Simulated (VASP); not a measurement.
# Zn8GaSi7P15 (a cell with a defect) in VASP: single point with PBEsol

Aim: the single point of Zn8GaSi7P15 (a cell with a defect) with PBEsol.

Everything below comes from runs of VASP 6.6.1. Logs are shortened: lines on timing, memory, paths and dates and some standing lists are left out, and cuts for length are marked.

## Step 1: The cell of the first run

The cell holds a defect, 31 atoms: a = 10.705 Å, b = 5.352 Å, c = 10.445 Å, α = 90.00°, β = 90.00°, γ = 90.00°.

## Step 2: Single point, PBEsol, collinear spin

Contents of INCAR:

```
SYSTEM = Zn8GaSi7P15
ALGO = Normal ; EDIFF = 1E-6
ENCUT = 400 ; GGA = PS
GGA_COMPAT = .FALSE. ; ISIF = 2
ISMEAR = -1 ; ISPIN = 2
ISYM = 0 ; LASPH = .TRUE.
LCHARG = .FALSE. ; LORBIT = 11
LREAL = Auto ; LWAVE = .FALSE.
MAGMOM = 0 0 0 0 0 0.143 0 0.143 0 0.143 0 0 0 0 0 0 0 0 0 0 0 0 0 0 0 0.143 0.143 0 0.143 0 0.143 ; NBANDS = 131
NELECT = 209.0 ; NELM = 200
PREC = Accurate ; SIGMA = 0.05
```

Contents of KPOINTS:

```
Automatic mesh
0
Gamma
  1 1 1
  0.25 0.25 0.25
```

Contents of POSCAR:

```
Zn8GaSi7P15
1.0
   10.7046290000     -0.0000520000     -0.0000140000
   -0.0000260000      5.3523140000     -0.0000070000
   -0.0000130000     -0.0000130000     10.4451820000
Zn Si P Ga
8 7 15 1
Direct
    0.0058630000      0.0038830000      0.0026580000
    0.4973800000      0.9986580000      0.9963940000
    0.9932000000      0.5113670000      0.2423580000
    0.4995440000      0.4930080000      0.2487790000
    0.2507780000      0.0041510000      0.7482090000
    0.7522350000      0.0043830000      0.7464070000
    0.2521560000      0.4946680000      0.4926680000
    0.7514610000      0.5027380000      0.4994960000
    0.0062030000      0.0056800000      0.4957030000
    0.4913060000      0.9938590000      0.5039880000
    0.2465880000      0.9946540000      0.2495950000
    0.7489570000      0.9969150000      0.2506470000
    0.2493200000      0.5014090000      0.0015550000
    0.7558180000      0.4942300000      0.9942310000
    0.0012870000      0.4918850000      0.7397340000
    0.1337870000      0.2463070000      0.1209480000
    0.6326540000      0.2466290000      0.1217060000
    0.1138180000      0.2444880000      0.6201990000
    0.3729920000      0.7428300000      0.1191690000
    0.8708270000      0.7533020000      0.1253430000
    0.3709730000      0.2329090000      0.3820470000
    0.8729750000      0.2440150000      0.3712290000
    0.1223460000      0.7835380000      0.3779960000
    0.6221110000      0.7717690000      0.3675980000
    0.1276590000      0.7386560000      0.8723280000
    0.6219650000      0.7470540000      0.8718850000
    0.3779960000      0.7533860000      0.6219690000
    0.8865120000      0.7605740000      0.6273080000
    0.3744120000      0.2818940000      0.8729790000
    0.8717350000      0.2626690000      0.8719650000
    0.5007370000      0.5059930000      0.7505190000
```

Potentials or basis: VASP PAW PBE potentials, release 64 (Zn, Si, P, Ga_d).

Command:

```bash
$ cat potpaw_PBE.64/Zn/POTCAR potpaw_PBE.64/Si/POTCAR potpaw_PBE.64/P/POTCAR potpaw_PBE.64/Ga_d/POTCAR > POTCAR
$ mpirun -np 1 vasp_std > vasp.out
```

OUTCAR:

```text
SYSTEM = Zn8GaSi7P15
   EDIFF = 1E-6
   ENCUT = 400
   GGA = PS
   ISIF = 2
   ISMEAR = -1
   ISPIN = 2
   ISYM = 0
   LASPH = .TRUE.
   LORBIT = 11
   LREAL = Auto
   NELECT = 209.0
   NELM = 200
   PREC = Accurate

 ion  position               nearest neighbor table
   1  0.006  0.004  0.003-  16 2.26  20 2.35  25 2.36  30 2.42
   2  0.497  0.999  0.996-  26 2.30  19 2.30  17 2.36  29 2.39
   3  0.993  0.511  0.242-  20 2.21  22 2.35  16 2.43  23 2.46
   4  0.500  0.493  0.249-  19 2.34  24 2.34  17 2.35  21 2.40
   5  0.251  0.004  0.748-  27 2.32  25 2.33  18 2.36  29 2.38
   6  0.752  0.004  0.746-  30 2.30  28 2.31  26 2.36
   7  0.252  0.495  0.493-  21 2.22  27 2.36  23 2.40  18 2.40
   8  0.751  0.503  0.499-  22 2.32  28 2.40  24 2.43
   9  0.006  0.006  0.496-  23 2.11  18 2.16  28 2.29  22 2.31
  10  0.491  0.994  0.504-  27 2.16  21 2.22  24 2.32
  11  0.247  0.995  0.250-  23 2.20  16 2.25  21 2.31  19 2.35
  12  0.749  0.997  0.251-  24 2.19  22 2.26  20 2.26  17 2.27
  13  0.249  0.501  0.002-  19 2.22  16 2.22  29 2.23  25 2.27
  14  0.756  0.494  0.994-  30 2.17  17 2.30  20 2.31  26 2.35
  15  0.001  0.492  0.740-  18 2.18  28 2.23  30 2.31  25 2.34
  16  0.134  0.246  0.121-  13 2.22  11 2.25   1 2.26   3 2.43
[... 12 lines left out ...]
  29  0.374  0.282  0.873-  31 2.21  13 2.23   5 2.38   2 2.39
  30  0.872  0.263  0.872-  14 2.17   6 2.30  15 2.31   1 2.42
  31  0.501  0.506  0.751-  29 2.21  26 2.23  27 2.30

IMPORTANT INFORMATION: All symmetrisations will be switched off!
NOSYMM: (Re-)initialisation of all symmetry stuff for point group C_1.

----------------------------------------------------------------------------------------

                                     Primitive cell

  volume of cell :     598.4519

  direct lattice vectors                    reciprocal lattice vectors
    10.704629000 -0.000052000 -0.000014000     0.093417530  0.000000454  0.000000116
    -0.000026000  5.352314000 -0.000007000     0.000000908  0.186835077  0.000000233
    -0.000013000 -0.000013000 10.445182000     0.000000125  0.000000125  0.095737920

  length of vectors
    10.704629000  5.352314000 10.445182000     0.093417530  0.186835077  0.095737920

  position of ions in fractional coordinates (direct lattice)
     0.005863000  0.003883000  0.002658000
     0.497380000  0.998658000  0.996394000
     0.993200000  0.511367000  0.242358000
     0.499544000  0.493008000  0.248779000
     0.250778000  0.004151000  0.748209000
     0.752235000  0.004383000  0.746407000
[... 23 lines left out ...]
     0.871735000  0.262669000  0.871965000
     0.500737000  0.505993000  0.750519000

  ion indices of the primitive-cell ions
   primitive index   ion index
                 1           1
                 2           2
                 3           3
                 4           4
                 5           5
                 6           6
[... 23 lines left out ...]
                30          30
                31          31

----------------------------------------------------------------------------------------

 KPOINTS: Automatic mesh

Automatic generation of k-mesh.
 Grid dimensions read from file:
 generate k-points for:    1    1    1

 Generating k-lattice:

  Cartesian coordinates                     Fractional coordinates (reciprocal lattice)
     0.093417530  0.000000454  0.000000116     1.000000000  0.000000000  0.000000000
     0.000000908  0.186835077  0.000000233     0.000000000  1.000000000  0.000000000
     0.000000125  0.000000125  0.095737920    -0.000000000  0.000000000  1.000000000

  Length of vectors
     0.093417530  0.186835077  0.095737920

  Shift w.r.t. Gamma in fractional coordinates (k-lattice)
     0.250000000  0.250000000  0.250000000

 Subroutine IBZKPT returns following result:
 ===========================================

 Found      4 irreducible k-points:

 Following reciprocal coordinates:
            Coordinates               Weight
  0.250000  0.250000  0.250000      2.000000
 -0.250000  0.250000 -0.250000      2.000000
 -0.250000 -0.250000  0.250000      2.000000
  0.250000 -0.250000 -0.250000      2.000000
   k-points           NKPTS =      4   k-points in BZ     NKDIM =      4   number of bands    NBANDS=    131
   number of dos      NEDOS =    301   number of ions     NIONS =     31
   total plane-waves  NPLWV = 176400
   dimension x,y,z NGX =    70 NGY =   36 NGZ =   70
   dimension x,y,z NGXF=   140 NGYF=   72 NGZF=  140
   ions per type =               8   7  15   1
   NGX,Y,Z   is equivalent  to a cutoff of  10.87, 11.18, 11.14 a.u.
   NGXF,Y,Z  is equivalent  to a cutoff of  21.74, 22.36, 22.28 a.u.
 SYSTEM =  Zn8GaSi7P15
   PREC   = accura    normal or accurate (medium, high low for compatibility)
   ISTART =      0    job   : 0-new  1-cont  2-samecut
   ICHARG =      2    charge: 1-file 2-atom 10-const
   ISPIN  =      2    spin polarized calculation?
   LNONCOLLINEAR =      F non collinear calculations
   LSORBIT =      F    spin-orbit coupling
   LASPH  =      T    aspherical Exc in radial PAW
   ENCUT  =  400.0 eV  29.40 Ry    5.42 a.u.  17.46  8.73 17.03*2*pi/ulx,y,z
   NELM   =    200;   NELMIN=  2; NELMDL= -5     # of ELM steps
   EDIFF  = 0.1E-05   stopping-criterion for ELM
   LREAL  =      T    real-space projection
   EDIFFG = 0.1E-04   stopping-criterion for IOM
   NSW    =      0    number of steps for IOM
   IBRION =     -1    ionic relax: 0-MD 1-quasi-New 2-CG
   NFREE  =      0    steps in history (QN), initial steepest desc. (CG)
   ISIF   =      2    stress and relaxation
   ISYM   =      0    0-nonsym 1-usesym 2-fastsym
   POTIM  = 0.5000    time-step for ionic-motion
   TEBEG  =    0.0;   TEEND  =   0.0 temperature during run
   PSTRESS=    0.0 pullay stress
   NELECT =     209.0000    total number of electrons
   NUPDOWN=      -1.0000    fix difference up-down
   EMIN   =  10.00;   EMAX   =-10.00  energy-range for DOS
   EFERMI =   0.00;   METHOD = LEGACY
   ISMEAR =    -1;   SIGMA  =   0.05  broadening in eV -4-tet -1-fermi 0-gaus
   EFERMI_NEDOS =   21; number of points for ismear=-14 and -15
   IALGO  =     38    algorithm
   IMIX   =      4    mixing-type and parameters
     AMIX     =   0.40;   BMIX     =  1.00
     AMIX_MAG =   1.60;   BMIX_MAG =  1.00
  volume/ion in A,a.u.               =      19.30       130.28
  Fermi-wavevector in a.u.,A,eV,Ry     =   1.152870  2.178609 18.083644  1.329110
  Thomas-Fermi vector in A             =   2.289518
   LORBIT       =     11    0 simple, 1 ext, 2 COOP (PROOUT), +10 PAW based schemes
   GGA     = PS    functional components
   LHFCALC =     F    Hartree Fock is set to
   AEXX    =    0.0000 exact exchange contribution
   IVDW    =     0    specifies the selected vdW correction
   LEPSILON=     F    determine dielectric tensor
   LRPA    =     F    only Hartree local field effects (RPA)
 spin polarized calculation
  energy-cutoff  :      400.00
  volume of cell :      598.45
 maximum number of plane-waves:     10863
 NGX is ok and might be reduce to    70

 number of electron     209.0000023 magnetization       0.0026178

 Free energy of the ion-electron system (eV)
  ---------------------------------------------------
  ext. energy  EPLUGINS =         0.00000000
  ---------------------------------------------------
  free energy    TOTEN  =      -161.09370931 eV

  energy without entropy =     -160.97377177  energy(sigma->0) =     -161.03374054

 E-fermi :   3.8857     XC(G=0):  -9.8171

 val. band max:        3.8730934137   @ k =  -0.2500   0.2500  -0.2500
 cond. band min:       3.8986439210   @ k =   0.2500  -0.2500  -0.2500
 fundamental gap:      0.0255505073
 Fermi energy:         3.8856684237

 spin component 1

 k-point     1 :       0.2500    0.2500    0.2500
  band No.  band energies     occupation
      1     -10.5700      1.00000
      2     -10.5526      1.00000
      3     -10.5123      1.00000
      4     -10.4213      1.00000
      5     -10.3963      1.00000
      6      -8.4373      1.00000
[... 108 lines left out ...]
    115       7.0111      0.00000
    116       7.1552      0.00000
[... 355 lines left out ...]
    115       6.9939      0.00000
    116       7.1192      0.00000
 Fermi energy:         3.8856684237

 spin component 2

 k-point     1 :       0.2500    0.2500    0.2500
  band No.  band energies     occupation
      1     -10.5700      1.00000
      2     -10.5525      1.00000
      3     -10.5122      1.00000
      4     -10.4213      1.00000
      5     -10.3962      1.00000
      6      -8.4372      1.00000
[... 108 lines left out ...]
    115       7.0112      0.00000
    116       7.1553      0.00000
[... 355 lines left out ...]
    115       6.9939      0.00000
    116       7.1192      0.00000
 [bands above 116 left out]

------------------------ aborting loop because EDIFF is reached ----------------------------------------

  FORCE on cell =-STRESS in cart. coord.  units (eV):
  Direction    XX          YY          ZZ          XY          YZ          ZX
  --------------------------------------------------------------------------------------
  -------------------------------------------------------------------------------------
  Total      -24.1790588    -22.8428047    -26.3053869      0.9854661      1.8209686     -3.3422166
  in kB      -64.7322582    -61.1548343    -70.4248710      2.6382932      4.8751034     -8.9477936
  external PRESSURE =     -65.4373212 kB  Pullay stress =       0.0000000 kB

 VOLUME and BASIS-vectors are now :
 -----------------------------------------------------------------------------
  energy-cutoff  :      400.00
  volume of cell :      598.45
      direct lattice vectors                 reciprocal lattice vectors
    10.704629000 -0.000052000 -0.000014000     0.093417530  0.000000454  0.000000116
    -0.000026000  5.352314000 -0.000007000     0.000000908  0.186835077  0.000000233
    -0.000013000 -0.000013000 10.445182000     0.000000125  0.000000125  0.095737920

 POSITION                                       TOTAL-FORCE (eV/Angst)
 -----------------------------------------------------------------------------------
      0.06276      0.02078      0.02776        -0.526485     -0.336361     -0.555324
      5.32423      5.34509     10.40750        -0.273893      0.414891      0.002671
     10.63182      2.73694      2.53146         0.909285     -0.534736      0.564248
      5.34742      2.63870      2.59853        -0.264966     -0.283240      0.016254
      2.68448      0.02219      7.81518        -0.054381      0.210983      0.348046
      8.05239      0.02341      7.79635         0.139973     -0.396530      0.591152
[... 23 lines left out ...]
      9.33158      1.40583      9.10782         0.888616     -0.199501     -0.758003
      5.36018      2.70820      7.83930        -0.167390      0.405264     -0.377143
 -----------------------------------------------------------------------------------
    total drift:                                0.001526      0.002953     -0.003150

  FREE ENERGIE OF THE ION-ELECTRON SYSTEM (eV)
  ---------------------------------------------------
  free  energy   TOTEN  =      -161.0937093088 eV

  energy  without entropy=     -160.9737717711  energy(sigma->0) =     -161.03374054

 total charge

# of ion       s       p       d       tot
------------------------------------------
    1        0.586   0.555   9.737  10.878
    2        0.592   0.558   9.733  10.884
    3        0.587   0.545   9.738  10.870
    4        0.584   0.533   9.734  10.851
    5        0.587   0.541   9.734  10.862
    6        0.595   0.450   9.745  10.790
[... 23 lines left out ...]
   30        1.022   1.494   0.000   2.516
   31        0.918   0.810  10.007  11.735
--------------------------------------------------
tot         26.145  33.260  87.909 147.314

 magnetization (x)

# of ion       s       p       d       tot
------------------------------------------
    1        0.000  -0.000  -0.000  -0.000
    2        0.000  -0.000  -0.000  -0.000
    3        0.000  -0.000  -0.000  -0.000
    4        0.000   0.000  -0.000   0.000
    5        0.000  -0.000  -0.000  -0.000
    6        0.000   0.000  -0.000   0.000
[... 23 lines left out ...]
   30       -0.000  -0.000   0.000  -0.000
   31        0.000   0.000  -0.000   0.000
--------------------------------------------------
tot          0.000   0.000  -0.000   0.000
```

Run time: 11 min. Hardware: 1 thread of Intel Xeon Platinum 8375C at 2.90GHz (Ice Lake), shared host; peak memory 0.73 GiB.

Results:

| Property | Result |
| --- | --- |
| Free energy | -161.0937 eV |
| Largest force | 2.264 eV/Å |
| Net moment | 0.00 μB per cell |
| Valence electrons inside the program's atomic spheres | Zn 10.88, 10.87, 10.85, 10.86, 10.79, 10.72 (each value once); Si 1.64, 1.58, 1.61, 1.59 (each value once); P 2.52, 2.48, 2.54, 2.50, 2.51, 2.55, 2.49 (each value once); Ga 11.73 |

Forces in eV/Å, atoms in the order of the input:
```
Zn  -0.526 -0.336 -0.555
Zn  -0.274  0.415  0.003
Zn   0.909 -0.535  0.564
Zn  -0.265 -0.283  0.016
Zn  -0.054  0.211  0.348
Zn   0.140 -0.397  0.591
Zn  -0.959  0.532  0.229
Zn   0.415  0.645 -0.471
Si  -2.086  0.354  0.109
Si   0.652 -0.224 -1.123
Si   0.846  0.040 -0.594
Si   0.571  0.471 -0.585
Si  -0.027  0.243 -0.438
Si  -0.886  1.221  0.622
Si  -0.152  0.657  1.531
P   -0.219  0.531  0.790
P    0.077  0.175 -0.175
P    1.286  0.503  0.330
P   -0.510  0.519  0.949
P   -0.623  0.294 -0.770
P    0.704  0.058 -0.888
P    0.065 -0.459  0.580
P    0.734 -1.939 -0.909
P   -0.619 -0.533  1.538
P   -0.471 -0.469 -0.216
P    1.350  0.059  0.189
P    0.088 -0.176 -0.039
P   -0.428 -0.100 -0.784
P   -0.459 -1.683  0.294
P    0.889 -0.200 -0.758
Ga  -0.167  0.405 -0.377
```

Levels at points of the mesh, in eV from the Fermi level:
Spin up:
| k point | band 101 | band 102 | band 103 | band 104 | band 105 | band 106 | band 107 | band 108 | band 109 | band 110 |
| --- | --- | --- | --- | --- | --- | --- | --- | --- | --- | --- |
| (0.25, 0.25, 0.25) | -0.55 | -0.39 | -0.24 | -0.11 | -0.04 | 0.12 | 1.38 | 2.07 | 2.26 | 2.51 |
Spin down:
| k point | band 102 | band 103 | band 104 | band 105 | band 106 | band 107 | band 108 | band 109 |
| --- | --- | --- | --- | --- | --- | --- | --- | --- |
| (0.25, 0.25, 0.25) | -0.39 | -0.24 | -0.11 | -0.04 | 0.12 | 1.38 | 2.07 | 2.26 |

Caveat: the k points lie up to 0.59 Å⁻¹ apart; the cell carries a net charge on a neutralising background, which shifts energy and pressure; the cell is charged against a uniform background, so pressure and absolute levels hang on convention; the PAW data sets were made with another functional, which shifts forces and pressure a little.
